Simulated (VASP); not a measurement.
# Si2Ni (P4/nmm) in VASP: single point with PBE

Aim: the single point of Si2Ni with PBE.

All numbers are computed with VASP 6.6.1; they aren't measurements. Logs are shortened: lines on timing, memory, paths and dates and some standing lists are left out, and cuts for length are marked.

## 1. The cell of the first run

It takes space group P4/nmm (No. 129, tetragonal). The conventional cell has a = 3.533 Å, b = 3.533 Å, c = 6.219 Å, α = 90.00°, β = 90.00°, γ = 90.00°. Within 3.1 Å of Si (site symmetry -4m2) lie 4 Ni at 2.35 Å and 8 Si at 2.50 to 2.95 Å. Si (site symmetry 4mm) has 5 Ni at 2.31 to 2.63 Å and 8 Si at 2.91 to 2.95 Å within 3.1 Å. Ni (site symmetry 4mm) has 9 Si at 2.31 to 2.63 Å within 3.1 Å.

## 2. Single point, PBE

Contents of INCAR:

```
SYSTEM = Si2Ni
  ALGO = Normal
  EDIFF = 1E-6
  ENCUT = 520
  GGA = PE
  ISIF = 2
  ISMEAR = 0
  LASPH = .True.
  LCHARG = .False.
  LREAL = .False.
  LWAVE = .False.
  NBANDS = 27
  NELM = 80
  PREC = Accurate
  SIGMA = 0.1
```

Contents of KPOINTS:

```
k-points
0
Gamma
  10 10 6
  0 0 0
```

Contents of POSCAR:

```
Si2Ni
1.0
    3.5331976157      0.0000000000      0.0000000000
    0.0000000000      3.5331976157      0.0000000000
    0.0000000000      0.0000000000      6.2192112425
Si Ni
4 2
Direct
    0.0000000000      0.0000000000      0.0000000000
    0.5000000000      0.5000000000      0.0000000000
    0.0000000000      0.5000000000      0.3802267991
    0.5000000000      0.0000000000      0.6197732009
    0.0000000000      0.5000000000      0.7516055638
    0.5000000000      0.0000000000      0.2483944362
```

Potentials or basis: VASP PAW PBE potentials, release 64 (Si, Ni).

Started as:

```console
cat potpaw_PBE.64/Si/POTCAR potpaw_PBE.64/Ni/POTCAR > POTCAR
mpirun -np 1 vasp_std > vasp.out
```

OUTCAR:

```text
SYSTEM = Si2Ni
   EDIFF = 1E-6
   ENCUT = 520
   GGA = PE
   ISIF = 2
   ISMEAR = 0
   LASPH = .True.
   LREAL = .False.
   NELM = 80
   PREC = Accurate

 ion  position               nearest neighbor table
   1  0.000  0.000  0.000-   5 2.35   6 2.35   5 2.35   6 2.35   2 2.50   2 2.50   2 2.50   2 2.50
                             3 2.95   4 2.95   3 2.95   4 2.95
   2  0.500  0.500  0.000-   5 2.35   6 2.35   6 2.35   5 2.35   1 2.50   1 2.50   1 2.50   1 2.50
                             3 2.95   3 2.95   4 2.95   4 2.95
   3  0.000  0.500  0.380-   5 2.31   6 2.63   6 2.63   6 2.63   6 2.63   4 2.91   4 2.91   4 2.91
                             4 2.91   1 2.95   2 2.95   1 2.95   2 2.95
   4  0.500  0.000  0.620-   6 2.31   5 2.63   5 2.63   5 2.63   5 2.63   3 2.91   3 2.91   3 2.91
                             3 2.91   2 2.95   2 2.95   1 2.95   1 2.95
   5  0.000  0.500  0.752-   3 2.31   2 2.35   1 2.35   1 2.35   2 2.35   4 2.63   4 2.63   4 2.63
                             4 2.63
   6  0.500  0.000  0.248-   4 2.31   2 2.35   1 2.35   2 2.35   1 2.35   3 2.63   3 2.63   3 2.63
                             3 2.63

  LATTYP: Found a simple tetragonal cell.
 ALAT       =     3.5331976157
 C/A-ratio  =     1.7602217365

  Lattice vectors:

 A1 = (   3.5331976157,   0.0000000000,   0.0000000000)
 A2 = (   0.0000000000,   3.5331976157,   0.0000000000)
 A3 = (   0.0000000000,   0.0000000000,   6.2192112425)

Analysis of symmetry for initial positions (statically):
=====================================================================
 Subroutine PRICEL returns:
 Original cell was already a primitive cell.

 Routine SETGRP: Setting up the symmetry group for a
 simple tetragonal supercell.

 Subroutine GETGRP returns: Found 16 space group operations
 (whereof  8 operations were pure point group operations)
 out of a pool of 16 trial point group operations.

The static configuration has the point symmetry D_2d.
 The point group associated with its full space group is D_4h.

Analysis of symmetry for dynamics (positions and initial velocities):
=====================================================================
 Subroutine PRICEL returns:
 Original cell was already a primitive cell.

 Routine SETGRP: Setting up the symmetry group for a
 simple tetragonal supercell.

 Subroutine GETGRP returns: Found 16 space group operations
 (whereof  8 operations were pure point group operations)
 out of a pool of 16 trial point group operations.

The dynamic configuration has the point symmetry D_2d.
 The point group associated with its full space group is D_4h.

 Subroutine INISYM returns: Found 16 space group operations
 (whereof  8 operations are pure point group operations),
 and found     1 'primitive' translations

----------------------------------------------------------------------------------------

                                     Primitive cell

  volume of cell :      77.6374

  direct lattice vectors                    reciprocal lattice vectors
     3.533197616  0.000000000  0.000000000     0.283029739  0.000000000  0.000000000
     0.000000000  3.533197616  0.000000000     0.000000000  0.283029739  0.000000000
     0.000000000  0.000000000  6.219211243     0.000000000  0.000000000  0.160792094

  length of vectors
     3.533197616  3.533197616  6.219211243     0.283029739  0.283029739  0.160792094

  position of ions in fractional coordinates (direct lattice)
     0.000000000  0.000000000  0.000000000
     0.500000000  0.500000000  0.000000000
     0.000000000  0.500000000  0.380226799
     0.500000000  0.000000000  0.619773201
     0.000000000  0.500000000  0.751605564
     0.500000000  0.000000000  0.248394436

  ion indices of the primitive-cell ions
   primitive index   ion index
                 1           1
                 2           2
                 3           3
                 4           4
                 5           5
                 6           6

----------------------------------------------------------------------------------------

 KPOINTS: k-points

Automatic generation of k-mesh.
 Grid dimensions read from file:
 generate k-points for:   10   10    6

 Generating k-lattice:

  Cartesian coordinates                     Fractional coordinates (reciprocal lattice)
     0.028302974  0.000000000  0.000000000     0.100000000  0.000000000  0.000000000
     0.000000000  0.028302974  0.000000000     0.000000000  0.100000000  0.000000000
     0.000000000  0.000000000  0.026798682     0.000000000  0.000000000  0.166666667

  Length of vectors
     0.028302974  0.028302974  0.026798682

  Shift w.r.t. Gamma in fractional coordinates (k-lattice)
     0.000000000  0.000000000  0.000000000

 Subroutine IBZKPT returns following result:
 ===========================================

 Found     84 irreducible k-points:

 Following reciprocal coordinates:
            Coordinates               Weight
  0.000000  0.000000  0.000000      1.000000
  0.100000  0.000000  0.000000      4.000000
  0.200000  0.000000  0.000000      4.000000
  0.300000  0.000000  0.000000      4.000000
  0.400000  0.000000  0.000000      4.000000
  0.500000  0.000000  0.000000      2.000000
[... 16 lines left out ...]
  0.100000  0.000000  0.166667      8.000000
  0.200000  0.000000  0.166667      8.000000
 [... further k-points ...]
   k-points           NKPTS =     84   k-points in BZ     NKDIM =     84   number of bands    NBANDS=     27
   number of dos      NEDOS =    301   number of ions     NIONS =      6
   total plane-waves  NPLWV =  37632
   dimension x,y,z NGX =    28 NGY =   28 NGZ =   48
   dimension x,y,z NGXF=    56 NGYF=   56 NGZF=   96
   ions per type =               4   2
   NGX,Y,Z   is equivalent  to a cutoff of  13.17, 13.17, 12.83 a.u.
   NGXF,Y,Z  is equivalent  to a cutoff of  26.35, 26.35, 25.66 a.u.
 SYSTEM =  Si2Ni
   PREC   = accura    normal or accurate (medium, high low for compatibility)
   ISTART =      0    job   : 0-new  1-cont  2-samecut
   ICHARG =      2    charge: 1-file 2-atom 10-const
   ISPIN  =      1    spin polarized calculation?
   LNONCOLLINEAR =      F non collinear calculations
   LSORBIT =      F    spin-orbit coupling
   LASPH  =      T    aspherical Exc in radial PAW
   ENCUT  =  520.0 eV  38.22 Ry    6.18 a.u.   6.57  6.57 11.56*2*pi/ulx,y,z
   NELM   =     80;   NELMIN=  2; NELMDL= -5     # of ELM steps
   EDIFF  = 0.1E-05   stopping-criterion for ELM
   LREAL  =      F    real-space projection
   EDIFFG = 0.1E-04   stopping-criterion for IOM
   NSW    =      0    number of steps for IOM
   IBRION =     -1    ionic relax: 0-MD 1-quasi-New 2-CG
   NFREE  =      0    steps in history (QN), initial steepest desc. (CG)
   ISIF   =      2    stress and relaxation
   ISYM   =      2    0-nonsym 1-usesym 2-fastsym
   POTIM  = 0.5000    time-step for ionic-motion
   TEBEG  =    0.0;   TEEND  =   0.0 temperature during run
   PSTRESS=    0.0 pullay stress
   NELECT =      36.0000    total number of electrons
   NUPDOWN=      -1.0000    fix difference up-down
   EMIN   =  10.00;   EMAX   =-10.00  energy-range for DOS
   EFERMI =   0.00;   METHOD = LEGACY
   ISMEAR =     0;   SIGMA  =   0.10  broadening in eV -4-tet -1-fermi 0-gaus
   EFERMI_NEDOS =   21; number of points for ismear=-14 and -15
   IALGO  =     38    algorithm
   IMIX   =      4    mixing-type and parameters
     AMIX     =   0.40;   BMIX     =  1.00
     AMIX_MAG =   1.60;   BMIX_MAG =  1.00
  volume/ion in A,a.u.               =      12.94        87.32
  Fermi-wavevector in a.u.,A,eV,Ry     =   1.267123  2.394514 21.845507  1.605599
  Thomas-Fermi vector in A             =   2.400287
   LORBIT       =      0    0 simple, 1 ext, 2 COOP (PROOUT), +10 PAW based schemes
   GGA     = PE    functional components
   LHFCALC =     F    Hartree Fock is set to
   AEXX    =    0.0000 exact exchange contribution
   IVDW    =     0    specifies the selected vdW correction
   LEPSILON=     F    determine dielectric tensor
   LRPA    =     F    only Hartree local field effects (RPA)
 non-spin polarized calculation
 Gauss-broadening in eV      SIGMA  =   0.10
  energy-cutoff  :      520.00
  volume of cell :       77.64
 maximum number of plane-waves:      2127
 NGX is ok and might be reduce to    28

 number of electron      35.9999996 magnetization

 Free energy of the ion-electron system (eV)
  ---------------------------------------------------
  ext. energy  EPLUGINS =         0.00000000
  ---------------------------------------------------
  free energy    TOTEN  =       -33.19755994 eV

  energy without entropy =      -33.18701617  energy(sigma->0) =      -33.19228806

 E-fermi :  10.4545     XC(G=0): -11.8074

 val. band max:       10.4538702138   @ k =   0.1000   0.0000   0.3333
 cond. band min:      10.4565397414   @ k =   0.4000   0.0000   0.5000
 fundamental gap:      0.0026695277
 Fermi energy:        10.4545436809

 k-point     1 :       0.0000    0.0000    0.0000
  band No.  band energies     occupation
      1      -3.5998      2.00000
      2       0.1494      2.00000
      3       1.1851      2.00000
      4       5.7056      2.00000
      5       5.7056      2.00000
      6       5.7430      2.00000
[... 19 lines left out ...]
     26      14.9202      0.00000
     27      17.1782      0.00000

 k-point     2 :       0.1000    0.0000    0.0000
  band No.  band energies     occupation
      1      -3.4839      2.00000
      2       0.2516      2.00000
      3       1.2912      2.00000
      4       4.7394      2.00000
      5       5.7609      2.00000
      6       6.1517      2.00000
[... 19 lines left out ...]
     26      15.5697      0.00000
     27      16.3511      0.00000

 k-point     3 :       0.2000    0.0000    0.0000
  band No.  band energies     occupation
      1      -3.1375      2.00000
      2       0.5563      2.00000
      3       1.5817      2.00000
      4       3.3897      2.00000
      5       5.6916      2.00000
      6       5.9191      2.00000
[... 19 lines left out ...]
     26      15.2460      0.00000
     27      17.0088      0.00000

 k-point     4 :       0.3000    0.0000    0.0000
  band No.  band energies     occupation
      1      -2.5648      2.00000
      2       1.0560      2.00000
      3       1.5623      2.00000
      4       2.4919      2.00000
      5       4.7706      2.00000
      6       6.0895      2.00000
[... 19 lines left out ...]
     26      16.1967      0.00000
     27      16.3294      0.00000

 k-point     5 :       0.4000    0.0000    0.0000
  band No.  band energies     occupation
      1      -1.7736      2.00000
      2       0.3926      2.00000
      3       1.7329      2.00000
      4       2.9036      2.00000
      5       3.9074      2.00000
      6       5.1896      2.00000
[... 19 lines left out ...]
     26      15.3266      0.00000
     27      15.6855      0.00000

 k-point     6 :       0.5000    0.0000    0.0000
  band No.  band energies     occupation
      1      -0.7777      2.00000
      2      -0.7777      2.00000
      3       2.5290      2.00000
      4       2.5290      2.00000
      5       4.2186      2.00000
      6       4.2186      2.00000
[... 444 lines left out ...]
      1       1.7466      2.00000
      2       1.7466      2.00000
      3       1.7474      2.00000
      4       1.7474      2.00000
      5       4.9251      2.00000
      6       4.9251      2.00000
[... 19 lines left out ...]
     26      17.4240      0.00000
     27      17.8268      0.00000

 k-point    22 :       0.0000    0.0000    0.1667
  band No.  band energies     occupation
      1      -3.5328      2.00000
      2      -0.4582      2.00000
      3       1.9690      2.00000
      4       5.7061      2.00000
      5       5.7061      2.00000
      6       5.7734      2.00000
[... 19 lines left out ...]
     26      15.5820      0.00000
     27      17.7544      0.00000

 k-point    23 :       0.1000    0.0000    0.1667
  band No.  band energies     occupation
      1      -3.4172      2.00000
      2      -0.3495      2.00000
      3       2.0629      2.00000
      4       4.7581      2.00000
      5       5.7600      2.00000
      6       6.0908      2.00000
[... 19 lines left out ...]
     26      16.0236      0.00000
     27      16.3898      0.00000

 k-point    24 :       0.2000    0.0000    0.1667
  band No.  band energies     occupation
      1      -3.0717      2.00000
      2      -0.0264      2.00000
      3       2.2917      2.00000
      4       3.4565      2.00000
      5       5.5334      2.00000
      6       5.9135      2.00000
[... 19 lines left out ...]
     26      15.7254      0.00000
     27      16.5041      0.00000

 [... further k-points ...]

------------------------ aborting loop because EDIFF is reached ----------------------------------------

  FORCE on cell =-STRESS in cart. coord.  units (eV):
  Direction    XX          YY          ZZ          XY          YZ          ZX
  --------------------------------------------------------------------------------------
  -------------------------------------------------------------------------------------
  Total       -0.0352265     -0.0352265      0.0762726      0.0000000      0.0000000      0.0000000
  in kB       -0.7269575     -0.7269575      1.5740120      0.0000000      0.0000000      0.0000000
  external PRESSURE =       0.0400323 kB  Pullay stress =       0.0000000 kB

 VOLUME and BASIS-vectors are now :
 -----------------------------------------------------------------------------
  energy-cutoff  :      520.00
  volume of cell :       77.64
      direct lattice vectors                 reciprocal lattice vectors
     3.533197616  0.000000000  0.000000000     0.283029739  0.000000000  0.000000000
     0.000000000  3.533197616  0.000000000     0.000000000  0.283029739  0.000000000
     0.000000000  0.000000000  6.219211243     0.000000000  0.000000000  0.160792094

 POSITION                                       TOTAL-FORCE (eV/Angst)
 -----------------------------------------------------------------------------------
      0.00000      0.00000      0.00000        -0.000000     -0.000000      0.000000
      1.76660      1.76660      0.00000        -0.000000     -0.000000      0.000000
      0.00000      1.76660      2.36471        -0.000000      0.000000      0.002382
      1.76660      0.00000      3.85450        -0.000000      0.000000     -0.002382
      0.00000      1.76660      4.67439        -0.000000      0.000000     -0.018744
      1.76660      0.00000      1.54482         0.000000      0.000000      0.018744
 -----------------------------------------------------------------------------------
    total drift:                                0.000000      0.000000     -0.000000

  FREE ENERGIE OF THE ION-ELECTRON SYSTEM (eV)
  ---------------------------------------------------
  free  energy   TOTEN  =       -33.1975599423 eV

  energy  without entropy=      -33.1870161701  energy(sigma->0) =      -33.19228806
```

Wall time 84 s (1 thread of Intel Xeon 6975P-C (Granite Rapids), shared host); peak memory 0.28 GiB.

Results:

| Property | Result |
| --- | --- |
| Free energy | -33.1976 eV |
| Pressure | 0.0 GPa |
| Largest force | 0.019 eV/Å |
| Band gap on the k mesh | zero (bands 18 and 19 overlap by 1.98 eV) |

Forces in eV/Å, atoms in the order of the input:
```
Si   0.000  0.000  0.000
Si   0.000  0.000  0.000
Si   0.000  0.000  0.002
Si   0.000  0.000 -0.002
Ni   0.000  0.000 -0.019
Ni   0.000  0.000  0.019
```

Levels at points of the mesh, in eV from the Fermi level:
```csv
k point,band 16,band 17,band 18,band 19,band 20,band 21
"(0.00, 0.00, 0.00)",-0.01,0.85,1.05,1.73,1.73,1.84
"(0.50, 0.00, 0.00)",-2.31,0.56,0.56,2.00,2.00,3.43
"(0.50, 0.50, 0.00)",-2.33,-2.14,-2.14,-0.48,-0.48,0.02
"(0.00, 0.00, 0.50)",-1.19,-0.79,-0.79,0.68,0.86,0.89
"(0.50, 0.00, 0.50)",-2.30,0.55,0.55,0.63,0.63,2.14
"(0.50, 0.50, 0.50)",-2.33,-2.00,-2.00,0.59,0.59,2.05
```

Spin polarisation is off, so any magnetic state and its effect on volume and gap are missing.
